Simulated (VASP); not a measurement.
# C (Fd-3m) in VASP: further runs

C is run at these levels: LDA; tasks: single point.

All numbers are computed with VASP 6.6.1; they aren't measurements. Logs are shortened: lines on timing, memory, paths and dates and some standing lists are left out, and cuts for length are marked.

## 1. The cell of the first run

It takes space group Fd-3m (No. 227, cubic). Conventional cell: a = 3.532 Å, b = 3.532 Å, c = 3.532 Å, α = 90.00°, β = 90.00°, γ = 90.00°. Within 2.0 Å of C (site symmetry -43m) lie 4 C at 1.53 Å.

## 2. Single point, LDA

Contents of INCAR:

```
  ALGO = Normal
  EDIFF = 1E-6
  ENCUT = 600
  GGA_COMPAT = F
  ISIF = 2
  ISMEAR = 0
  LASPH = T
  LCHARG = F
  LREAL = F
  LWAVE = F
  NBANDS = 11
  NELM = 120
  PREC = Accurate
  SIGMA = 0.02
```

Contents of KPOINTS:

```
k-points
0
Gamma
  12 12 12
```

Contents of POSCAR:

```
C
1.0
    0.0000000000      1.7658688032      1.7658688032
    1.7658688032      0.0000000000      1.7658688032
    1.7658688032      1.7658688032      0.0000000000
C
2
Direct
    0.0000000000      0.0000000000      0.0000000000
    0.2500000000      0.2500000000      0.2500000000
```

Potentials or basis: VASP PAW LDA potentials, release 64 (C).

The run is started by

```
$ cat potpaw_LDA.64/C/POTCAR > POTCAR
$ mpirun -np 1 vasp_std > vasp.out
```

OUTCAR:

```text
EDIFF = 1E-6
   ENCUT = 600
   ISIF = 2
   ISMEAR = 0
   LASPH = T
   LREAL = F
   NELM = 120
   PREC = Accurate

 ion  position               nearest neighbor table
   1  0.000  0.000  0.000-   2 1.53   2 1.53   2 1.53   2 1.53
   2  0.250  0.250  0.250-   1 1.53   1 1.53   1 1.53   1 1.53

  LATTYP: Found a face centered cubic cell.
 ALAT       =     3.5317376064

  Lattice vectors:

 A1 = (   0.0000000000,   1.7658688032,   1.7658688032)
 A2 = (   1.7658688032,   0.0000000000,   1.7658688032)
 A3 = (   1.7658688032,   1.7658688032,   0.0000000000)

Analysis of symmetry for initial positions (statically):
=====================================================================
 Subroutine PRICEL returns:
 Original cell was already a primitive cell.

 Routine SETGRP: Setting up the symmetry group for a
 face centered cubic supercell.

 Subroutine GETGRP returns: Found 48 space group operations
 (whereof 24 operations were pure point group operations)
 out of a pool of 48 trial point group operations.

The static configuration has the point symmetry T_d .
 The point group associated with its full space group is O_h .

Analysis of symmetry for dynamics (positions and initial velocities):
=====================================================================
 Subroutine PRICEL returns:
 Original cell was already a primitive cell.

 Routine SETGRP: Setting up the symmetry group for a
 face centered cubic supercell.

 Subroutine GETGRP returns: Found 48 space group operations
 (whereof 24 operations were pure point group operations)
 out of a pool of 48 trial point group operations.

The dynamic configuration has the point symmetry T_d .
 The point group associated with its full space group is O_h .

 Subroutine INISYM returns: Found 48 space group operations
 (whereof 24 operations are pure point group operations),
 and found     1 'primitive' translations

----------------------------------------------------------------------------------------

                                     Primitive cell

  volume of cell :      11.0130

  direct lattice vectors                    reciprocal lattice vectors
     0.000000000  1.765868803  1.765868803    -0.283146743  0.283146743  0.283146743
     1.765868803  0.000000000  1.765868803     0.283146743 -0.283146743  0.283146743
     1.765868803  1.765868803  0.000000000     0.283146743  0.283146743 -0.283146743

  length of vectors
     2.497315611  2.497315611  2.497315611     0.490424545  0.490424545  0.490424545

  position of ions in fractional coordinates (direct lattice)
     0.000000000  0.000000000  0.000000000
     0.250000000  0.250000000  0.250000000

  ion indices of the primitive-cell ions
   primitive index   ion index
                 1           1
                 2           2

----------------------------------------------------------------------------------------

 KPOINTS: k-points

Automatic generation of k-mesh.
 Grid dimensions read from file:
 generate k-points for:   12   12   12

 Generating k-lattice:

  Cartesian coordinates                     Fractional coordinates (reciprocal lattice)
    -0.023595562  0.023595562  0.023595562     0.083333333  0.000000000  0.000000000
     0.023595562 -0.023595562  0.023595562     0.000000000  0.083333333  0.000000000
     0.023595562  0.023595562 -0.023595562     0.000000000  0.000000000  0.083333333

  Length of vectors
     0.040868712  0.040868712  0.040868712

  Shift w.r.t. Gamma in fractional coordinates (k-lattice)
     0.000000000  0.000000000  0.000000000

 Subroutine IBZKPT returns following result:
 ===========================================

 Found     72 irreducible k-points:

 Following reciprocal coordinates:
            Coordinates               Weight
  0.000000  0.000000  0.000000      1.000000
  0.083333  0.000000  0.000000      8.000000
  0.166667  0.000000  0.000000      8.000000
  0.250000  0.000000  0.000000      8.000000
  0.333333  0.000000  0.000000      8.000000
  0.416667  0.000000  0.000000      8.000000
[... 16 lines left out ...]
  0.500000  0.166667  0.000000     24.000000
 -0.416667  0.166667  0.000000     24.000000
 [... further k-points ...]
   k-points           NKPTS =     72   k-points in BZ     NKDIM =     72   number of bands    NBANDS=     11
   number of dos      NEDOS =    301   number of ions     NIONS =      2
   total plane-waves  NPLWV =   8000
   dimension x,y,z NGX =    20 NGY =   20 NGZ =   20
   dimension x,y,z NGXF=    40 NGYF=   40 NGZF=   40
   ions per type =               2
   NGX,Y,Z   is equivalent  to a cutoff of  13.31, 13.31, 13.31 a.u.
   NGXF,Y,Z  is equivalent  to a cutoff of  26.63, 26.63, 26.63 a.u.
 SYSTEM =  unknown system
   PREC   = accura    normal or accurate (medium, high low for compatibility)
   ISTART =      0    job   : 0-new  1-cont  2-samecut
   ICHARG =      2    charge: 1-file 2-atom 10-const
   ISPIN  =      1    spin polarized calculation?
   LNONCOLLINEAR =      F non collinear calculations
   LSORBIT =      F    spin-orbit coupling
   LASPH  =      T    aspherical Exc in radial PAW
   ENCUT  =  600.0 eV  44.10 Ry    6.64 a.u.   4.99  4.99  4.99*2*pi/ulx,y,z
   NELM   =    120;   NELMIN=  2; NELMDL= -5     # of ELM steps
   EDIFF  = 0.1E-05   stopping-criterion for ELM
   LREAL  =      F    real-space projection
   EDIFFG = 0.1E-04   stopping-criterion for IOM
   NSW    =      0    number of steps for IOM
   IBRION =     -1    ionic relax: 0-MD 1-quasi-New 2-CG
   NFREE  =      0    steps in history (QN), initial steepest desc. (CG)
   ISIF   =      2    stress and relaxation
   ISYM   =      2    0-nonsym 1-usesym 2-fastsym
   POTIM  = 0.5000    time-step for ionic-motion
   TEBEG  =    0.0;   TEEND  =   0.0 temperature during run
   PSTRESS=    0.0 pullay stress
   NELECT =       8.0000    total number of electrons
   NUPDOWN=      -1.0000    fix difference up-down
   EMIN   =  10.00;   EMAX   =-10.00  energy-range for DOS
   EFERMI =   0.00;   METHOD = LEGACY
   ISMEAR =     0;   SIGMA  =   0.02  broadening in eV -4-tet -1-fermi 0-gaus
   EFERMI_NEDOS =   21; number of points for ismear=-14 and -15
   IALGO  =     38    algorithm
   IMIX   =      4    mixing-type and parameters
     AMIX     =   0.40;   BMIX     =  1.00
     AMIX_MAG =   1.60;   BMIX_MAG =  1.00
  volume/ion in A,a.u.               =       5.51        37.16
  Fermi-wavevector in a.u.,A,eV,Ry     =   1.471645  2.781006 29.466668  2.165739
  Thomas-Fermi vector in A             =   2.586756
   LORBIT       =      0    0 simple, 1 ext, 2 COOP (PROOUT), +10 PAW based schemes
   GGA     = CA    functional components
   LHFCALC =     F    Hartree Fock is set to
   AEXX    =    0.0000 exact exchange contribution
   IVDW    =     0    specifies the selected vdW correction
   LEPSILON=     F    determine dielectric tensor
   LRPA    =     F    only Hartree local field effects (RPA)
 non-spin polarized calculation
 Gauss-broadening in eV      SIGMA  =   0.02
  energy-cutoff  :      600.00
  volume of cell :       11.01
 maximum number of plane-waves:       380
   NGX =  9   NGY =  9   NGZ =  9

 number of electron       7.9999998 magnetization

 Free energy of the ion-electron system (eV)
  ---------------------------------------------------
  ext. energy  EPLUGINS =         0.00000000
  ---------------------------------------------------
  free energy    TOTEN  =       -20.25207209 eV

  energy without entropy =      -20.25207209  energy(sigma->0) =      -20.25207209

 E-fermi :  10.4175     XC(G=0): -13.6432

 val. band max:       10.1596132205   @ k =   0.0000   0.0000   0.0000
 cond. band min:      14.3570331560   @ k =   0.3333   0.3333   0.0000
 fundamental gap:      4.1974199355
 Fermi energy:        10.4174667945

 k-point     1 :       0.0000    0.0000    0.0000
  band No.  band energies     occupation
      1     -11.5564      2.00000
      2      10.1596      2.00000
      3      10.1596      2.00000
      4      10.1596      2.00000
      5      15.7858      0.00000
      6      15.7858      0.00000
      7      15.7858      0.00000
      8      24.3973      0.00000
      9      29.5566      0.00000
     10      37.1246      0.00000
     11      37.1246      0.00000

 k-point     2 :       0.0833    0.0000    0.0000
  band No.  band energies     occupation
      1     -11.3606      2.00000
      2       8.9181      2.00000
      3       9.8271      2.00000
      4       9.8271      2.00000
      5      16.2204      0.00000
      6      16.2204      0.00000
      7      16.5390      0.00000
      8      24.5053      0.00000
      9      29.8683      0.00000
     10      34.7964      0.00000
     11      34.7964      0.00000

 k-point     3 :       0.1667    0.0000    0.0000
  band No.  band energies     occupation
      1     -10.7749      2.00000
      2       6.3576      2.00000
      3       9.1078      2.00000
      4       9.1078      2.00000
      5      17.1594      0.00000
      6      17.1594      0.00000
      7      17.7324      0.00000
      8      24.8102      0.00000
      9      30.5197      0.00000
     10      33.1515      0.00000
     11      33.1515      0.00000

 k-point     4 :       0.2500    0.0000    0.0000
  band No.  band energies     occupation
      1      -9.8067      2.00000
      2       3.4843      2.00000
      3       8.3688      2.00000
      4       8.3688      2.00000
      5      18.0252      0.00000
      6      18.0252      0.00000
      7      18.6274      0.00000
      8      25.2283      0.00000
      9      30.9613      0.00000
     10      32.7249      0.00000
     11      32.7249      0.00000

 k-point     5 :       0.3333    0.0000    0.0000
  band No.  band energies     occupation
      1      -8.4748      2.00000
      2       0.6584      2.00000
      3       7.7837      2.00000
      4       7.7837      2.00000
      5      18.5051      0.00000
      6      18.5051      0.00000
      7      19.1848      0.00000
      8      25.5966      0.00000
      9      31.2420      0.00000
     10      33.5787      0.00000
     11      33.5787      0.00000
[... 211 lines left out ...]
 k-point    21 :       0.3333    0.1667    0.0000
  band No.  band energies     occupation
      1      -8.7213      2.00000
      2       2.8610      2.00000
      3       6.2170      2.00000
      4       6.7147      2.00000
      5      16.2404      0.00000
      6      21.1585      0.00000
      7      21.2129      0.00000
      8      22.0988      0.00000
      9      31.4674      0.00000
     10      31.9137      0.00000
     11      37.4948      0.00000

 k-point    22 :       0.4167    0.1667    0.0000
  band No.  band energies     occupation
      1      -7.2914      2.00000
      2       0.2593      2.00000
      3       5.8471      2.00000
      4       5.9958      2.00000
      5      16.8967      0.00000
      6      21.2818      0.00000
      7      21.6370      0.00000
      8      22.9793      0.00000
      9      31.2790      0.00000
     10      32.9600      0.00000
     11      37.8443      0.00000

 k-point    23 :       0.5000    0.1667    0.0000
  band No.  band energies     occupation
      1      -5.6361      2.00000
      2      -2.0625      2.00000
      3       5.1083      2.00000
      4       6.0883      2.00000
      5      17.3098      0.00000
      6      20.9969      0.00000
      7      21.8230      0.00000
      8      24.5725      0.00000
      9      30.3492      0.00000
     10      34.2646      0.00000
     11      36.9998      0.00000

 k-point    24 :      -0.4167    0.1667    0.0000
  band No.  band energies     occupation
      1      -5.1620      2.00000
      2      -2.6247      2.00000
      3       4.6044      2.00000
      4       6.4791      2.00000
      5      17.7560      0.00000
      6      20.4974      0.00000
      7      21.8064      0.00000
      8      25.7573      0.00000
      9      29.6622      0.00000
     10      34.5512      0.00000
     11      34.9735      0.00000

 [... further k-points ...]

------------------------ aborting loop because EDIFF is reached ----------------------------------------

  FORCE on cell =-STRESS in cart. coord.  units (eV):
  Direction    XX          YY          ZZ          XY          YZ          ZX
  --------------------------------------------------------------------------------------
  -------------------------------------------------------------------------------------
  Total        0.0571763      0.0571763      0.0571763      0.0000000      0.0000000     -0.0000000
  in kB        8.3180449      8.3180449      8.3180449      0.0000000      0.0000000     -0.0000000
  external PRESSURE =       8.3180449 kB  Pullay stress =       0.0000000 kB

 VOLUME and BASIS-vectors are now :
 -----------------------------------------------------------------------------
  energy-cutoff  :      600.00
  volume of cell :       11.01
      direct lattice vectors                 reciprocal lattice vectors
     0.000000000  1.765868803  1.765868803    -0.283146743  0.283146743  0.283146743
     1.765868803  0.000000000  1.765868803     0.283146743 -0.283146743  0.283146743
     1.765868803  1.765868803  0.000000000     0.283146743  0.283146743 -0.283146743

 POSITION                                       TOTAL-FORCE (eV/Angst)
 -----------------------------------------------------------------------------------
      0.00000      0.00000      0.00000         0.000000      0.000000      0.000000
      0.88293      0.88293      0.88293        -0.000000     -0.000000     -0.000000
 -----------------------------------------------------------------------------------
    total drift:                                0.000000      0.000000      0.000000

  FREE ENERGIE OF THE ION-ELECTRON SYSTEM (eV)
  ---------------------------------------------------
  free  energy   TOTEN  =       -20.2520720875 eV

  energy  without entropy=      -20.2520720875  energy(sigma->0) =      -20.25207209
```

Run time: 9.4 s. Hardware: 1 thread of Intel Xeon 8481C, shared host; peak memory 0.12 GiB.

Results:

```yaml
Free_energy: -20.2521 eV
Pressure: 0.8 GPa
Band_gap_on_the_k_mesh: 4.20 eV (least direct gap 5.63 eV)
```

A k mesh can miss the band edges.

## 3. Single point, LDA (5.01 Å³/atom)

This run uses another cell than the first one, of 5.01 Å³/atom.

Contents of INCAR:

```
SYSTEM = C
PREC = Accurate
ENCUT = 600
EDIFF = 1E-6
ISMEAR = 0
SIGMA = 0.02
LREAL = .FALSE.
LASPH = .TRUE.
NELM = 120
ALGO = Normal
ISIF = 2
LWAVE = .FALSE.
LCHARG = .FALSE.
GGA = CA
NBANDS = 11
GGA_COMPAT = .FALSE.
```

Contents of KPOINTS:

```
Automatic mesh
0
G
  12 12 12
  0 0 0
```

Contents of POSCAR:

```
C
1.0
    0.0000000000      1.7112188868      1.7112188868
    1.7112188868      0.0000000000      1.7112188868
    1.7112188868      1.7112188868      0.0000000000
C
2
Direct
    0.0000000000      0.0000000000      0.0000000000
    0.2500000000      0.2500000000      0.2500000000
```

Potentials or basis: VASP PAW LDA potentials, release 64 (C).

The run is started by

```
$ cat potpaw_LDA.64/C/POTCAR > POTCAR
$ mpirun -np 1 vasp_std > vasp.out
```

Wall time 6.2 s (1 thread of Intel Xeon 8481C, shared host); peak memory 0.11 GiB.

The run converged. Its results:

- Free energy: -20.0892 eV
- Pressure: 53.5 GPa
- Band gap on the k mesh: 4.44 eV (least direct gap 5.89 eV)

Levels at points of the mesh, in eV from the valence-band top:
| k point | band 1 | band 2 | band 3 | band 4 | band 5 | band 6 | band 7 | band 8 | band 9 |
| --- | --- | --- | --- | --- | --- | --- | --- | --- | --- |
| (0.00, 0.00, 0.00) | -23.04 | 0.00 | 0.00 | 0.00 | 5.89 | 5.89 | 5.89 | 16.49 | 20.72 |
| (0.50, 0.00, 0.00) | -16.45 | -14.81 | -3.12 | -3.12 | 8.91 | 8.91 | 10.77 | 16.51 | 23.44 |
| (0.50, 0.50, 0.00) | -13.53 | -13.53 | -7.07 | -7.07 | 4.98 | 4.98 | 18.58 | 18.58 | 25.37 |

Caveat: the cell stands under pressure.

## 4. Single point, LDA (5.84 Å³/atom)

This run uses another cell than the first one, of 5.84 Å³/atom.

Changes to INCAR since step 3:

```diff
@@ -13,3 +13,2 @@
 LCHARG = .FALSE.
-GGA = CA
 NBANDS = 11
```

KPOINTS is that of step 3.

Contents of POSCAR:

```
C
1.0
    0.0000000000      1.8005024745      1.8005024745
    1.8005024745      0.0000000000      1.8005024745
    1.8005024745      1.8005024745      0.0000000000
C
2
Direct
    0.0000000000      0.0000000000      0.0000000000
    0.2500000000      0.2500000000      0.2500000000
```

The run is started by

```
$ cat potpaw_LDA.64/C/POTCAR > POTCAR
$ mpirun -np 1 vasp_std > vasp.out
```

It took 6.6 s on 1 thread of Intel Xeon 8481C, shared host; peak memory 0.12 GiB.

It converged, with:

| Property | Result |
| --- | --- |
| Free energy | -20.2054 eV |
| Pressure | -23.8 GPa |
| Band gap on the k mesh | 4.05 eV (least direct gap 5.46 eV) |

Levels at points of the mesh, in eV from the valence-band top:
```csv
k point,band 2,band 3,band 4,band 5,band 6,band 7
"(0.00, 0.00, 0.00)",0.00,0.00,0.00,5.46,5.46,5.46
"(0.50, 0.00, 0.00)",-13.05,-2.72,-2.72,8.26,8.26,8.62
"(0.50, 0.50, 0.00)",-12.41,-6.12,-6.12,4.64,4.64,16.19
```

Caveat: the cell stands under tension.

## 5. Summary

| cell | gap on the mesh (eV) | pressure (GPa) |
| --- | --- | --- |
| a = 2.497 Å, angles 60.0°, 2 atoms | 4.20 | 0.8 |
| a = 2.420 Å, angles 60.0°, 2 atoms | 4.44 | 53.5 |
| a = 2.546 Å, angles 60.0°, 2 atoms | 4.05 | -23.8 |

Alike in all rows: task single point; level LDA; potentials or basis VASP PAW LDA potentials, release 64 (C); no spin polarisation; k mesh 12 × 12 × 12; cutoff (eV) 600; smearing gaussian 0.02 eV.

Caveats: the cell stands under pressure (at least some runs); the cell stands under tension (at least some runs).

Absolute energies hang on the potentials; compare differences alone.
